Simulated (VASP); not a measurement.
LiH21O11, 33 atoms in the cell. The cell holds a disordered packing, 33 atoms: a = 7.007 Å, b = 7.007 Å, c = 7.007 Å, α = 90.00°, β = 90.00°, γ = 90.00°. 

```yaml
Program: VASP 6.6.1
Task: single point
Functional: r2SCAN
Dispersion: D3(BJ)
Potentials_or_basis: VASP PAW PBE potentials, release 64 (O, H, Li_sv)
Cutoff: 720 eV
k_mesh: 1 × 1 × 1
Occupations: fermi-dirac, width 0.02 eV
Spin: no spin polarisation
Dipole_correction: no
Further_INCAR_settings: LREAL = Auto; ALGO = Normal; EDIFF = 1e-06; NBANDS = 67
```

Potentials or basis: VASP PAW PBE potentials, release 64 (O, H, Li_sv).

Launch:

```console
$ cat potpaw_PBE.64/O/POTCAR potpaw_PBE.64/H/POTCAR potpaw_PBE.64/Li_sv/POTCAR > POTCAR
$ cp INCAR.step1 INCAR
$ mpirun -np 1 vasp_gam > vasp.out
$ cp INCAR.step2 INCAR
$ mpirun -np 1 vasp_gam > vasp.out
```

Hardware: 1 thread of Intel Xeon 8481C, on a shared host.

Problem. Estimate the wall time of this run.

Solution. Wall time 3.2 min on 1 thread of Intel Xeon 8481C, on a shared host, peak memory 0.64 GiB. Counts: k points 1.
